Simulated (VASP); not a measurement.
A run of VASP 6.6.1 is set up as follows.

File POSCAR:

```
BAs
1.0
   -0.0569994677      2.4066241645      2.4066241645
    2.4066241645     -0.0569994677      2.4066241645
    2.4066241645      2.4066241645     -0.0569994677
B As
1 1
Direct
   -0.0008363756     -0.0008363756     -0.0008363756
    0.2508363756      0.2508363756      0.2508363756
```

INCAR.step1

```
SYSTEM = BAs
PREC = Accurate ; ENCUT = 520
EDIFF = 1E-5 ; ISMEAR = 0
SIGMA = 0.01 ; LREAL = .False.
LASPH = .True. ; NELM = 60
ALGO = Normal ; ISIF = 2
LWAVE = .True. ; GGA = PE
NBANDS = 11
```

INCAR.step2

```
SYSTEM = BAs
PREC = Accurate ; ENCUT = 520
EDIFF = 1E-7 ; ISMEAR = 0
SIGMA = 0.01 ; LREAL = .False.
LASPH = .True. ; NELM = 60
ALGO = Normal ; ISIF = 2
LWAVE = .False. ; LCHARG = .True.
GGA = PE ; LHFCALC = .True.
HFSCREEN = 0.2079 ; PRECFOCK = Normal
LELF = .True. ; LVHAR = .True.
ISTART = 1 ; NBANDS = 11
```

File KPOINTS:

```
regular mesh
0
Gamma
  6 6 6
  0 0 0
```

Potentials or basis: VASP PAW PBE potentials, release 64 (B, As).

The run is started by

```console
$ cat potpaw_PBE.64/B/POTCAR potpaw_PBE.64/As/POTCAR > POTCAR
$ cp INCAR.step1 INCAR
$ mpirun -np 1 vasp_std > vasp.out
$ cp INCAR.step2 INCAR
$ mpirun -np 1 vasp_std > vasp.out
```

Task: Predict the pressure.

Result: -7.9 GPa.

Task: Predict the band gap on the k mesh.

Result: 1.82 eV (least direct gap 3.73 eV).

Task: Estimate the largest force.

Result: 0.014 eV/Å.

Forces in eV/Å, atoms in the order of the input:
```
B   -0.008 -0.008 -0.008
As   0.008  0.008  0.008
```

Caveat: the cell differs from its parent crystal (epitaxial 111 strain +3.0%); the cell stands under tension; the PAW data sets were made with another functional, which shifts forces and pressure a little. A k mesh can miss the band edges.

Timing: the HSE06 single point behind this (2 atoms in its input) took 34 min (wall time) on one MPI rank of virtual AMD Turin. The host was shared, so the time is rough.
